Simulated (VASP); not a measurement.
A run of VASP 6.6.1 is set up as follows.

The input INCAR:

```
PREC = Accurate
ENCUT = 520
EDIFF = 1E-7
ISMEAR = -1
SIGMA = 0.1
LREAL = False
LASPH = True
NELM = 60
ALGO = Normal
ISIF = 2
LWAVE = False
LCHARG = False
GGA = CA
NBANDS = 18
```

The input KPOINTS:

```
Automatic mesh
0
Gamma
  10 10 10
```

Contents of POSCAR:

```
Lu
1.0
    3.0510203025      0.0000000000      0.0000000000
    0.0000000000      3.0510203025      0.0000000000
    0.0000000000      0.0000000000      3.0510203025
Lu
1
Direct
    0.0000000000      0.0000000000      0.0000000000
```

Potentials or basis: VASP PAW PBE potentials, release 64 (Lu).

Command:

```bash
$ cat potpaw_PBE.64/Lu/POTCAR > POTCAR
$ mpirun -np 1 vasp_std > vasp.out
```

Q: What does it give for the band gap on the k mesh?

A: Zero (an odd number of electrons rules out a gap without spin polarisation).

Q: Predict the pressure.

A: 0.1 GPa.

Caveat: the PAW data sets were made with another functional, which shifts forces and pressure a little; spin-orbit coupling is left out, which moves the levels of the heavy elements.

Cost: the LDA single point behind this needed 48 s of wall time on one MPI rank of Intel Xeon 8259CL. The host was shared with other jobs, which can slow a run.
